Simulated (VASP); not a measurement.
The system is Hf3Ta2F.

```
CELL_PARAMETERS angstrom
2.68678 1.55122 4.11092
-2.68678 1.55122 4.11092
0.00000 -3.10243 4.11092
ATOMIC_POSITIONS crystal
Hf 0.00000 0.50000 0.00000
Hf 0.50000 0.00000 0.00000
Hf 0.00000 0.00000 0.50000
Ta 0.62723 0.62723 0.62723
Ta 0.37277 0.37277 0.37277
F 0.00000 0.00000 0.00000
```

The cell was generated, and may not be a known phase.

```yaml
Program: VASP 6.6.1
Task: relaxation of cell and atoms
Functional: PBE
Potentials_or_basis: VASP PAW PBE potentials, release 64 (Hf_pv, Ta_pv, F)
Cutoff: 600 eV
k_mesh: 6 × 6 × 6
Occupations: gaussian, width 0.1 eV
Spin: no spin polarisation
```

At the start: pressure 15.1 GPa; volume 17.13 Å³/atom.

Question: How do energy, volume and symmetry change on relaxing?

Answer: Over 12 steps the energy falls by 513.3 meV/atom and the volume is 18.81 Å³/atom (+9.8 %); space group R-3m (No. 166, to 0.1 Å) before and after.

The path:
```csv
step,energy change (eV),largest force (eV/Å),pressure (GPa),volume (Å³)
1,0.0000,0.8859,15.13,102.80
2,-0.7262,1.4250,-12.02,128.39
3,-0.9621,1.3479,-4.89,118.80
4,-2.1228,0.9938,-4.43,117.25
5,-2.7223,3.8695,1.12,113.45
6,-2.8353,0.5231,-2.91,115.48
7,-2.9122,1.3054,-2.01,114.88
8,-2.9178,1.5518,-1.71,114.71
9,-3.0405,0.5061,2.96,110.61
10,-3.0545,0.7966,1.72,111.58
11,-3.0466,0.7667,-2.03,114.48
12,-3.0797,0.0070,-0.11,112.88
```

Final structure:
```
CELL_PARAMETERS angstrom
3.10241 1.79117 3.38566
-3.10241 1.79117 3.38566
0.00000 -3.58235 3.38566
ATOMIC_POSITIONS crystal
Hf 0.00000 0.50000 0.00000
Hf 0.50000 0.00000 0.00000
Hf 0.00000 0.00000 0.50000
Ta 0.61996 0.61996 0.61996
Ta 0.38004 0.38004 0.38004
F 0.00000 0.00000 0.00000
```

The PBE cell relaxation behind this (6 atoms in its input) took 20 min on one MPI rank of Intel Xeon Platinum 8259CL (Skylake/Cascade Lake). Command: `mpirun -np 1 vasp_std > vasp.out`. The host was shared with other jobs.
